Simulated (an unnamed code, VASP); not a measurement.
**CdTe in VASP and in the unnamed code**

```
CELL_PARAMETERS angstrom
0.00000 3.30963 3.30963
3.30963 0.00000 3.30963
3.30963 3.30963 0.00000
ATOMIC_POSITIONS crystal
Cd 0.00000 0.00000 0.00000
Te 0.75000 0.75000 0.75000
```

Alike in both runs: functional PBE; k mesh 10 × 10 × 10; occupations gaussian, width 0.02 eV; non-collinear spin, spin-orbit coupling.

The unnamed code relaxed the structure, and its values are those at the end. VASP's run is a single point on that final structure, the one shown.

```csv
,VASP,unnamed code
version,VASP 6.6.1,unnamed code
potentials or method,"VASP PAW PBE potentials, release 64 (Cd, Te)","scalar-relativistic, plane waves, PAW"
plane-wave cutoff (eV),500,420
valence electrons in the cell,18,36
```

|  | VASP | unnamed code | unnamed code less VASP |
| --- | --- | --- | --- |
| pressure (GPa) | 0.1 | 0.0 | -0.12 |

VASP's potentials hold 18 valence electrons a cell and the unnamed code's 36, so a difference there can come from the potentials and not from the codes.

Cost of the runs:

- unnamed code: 20 s of wall time on 4 threads of an Intel Xeon at 2.7 GHz, started by `dft run input.yaml --threads 4 --pin off --max-ram 8192MiB --backend cpu --events-out ev --progress --plain --runs-dir out`.

Each time is that of a single run on a shared host, so it is rough. The unnamed code's time covers its whole relaxation, of 2 steps. The unnamed code was a development build.
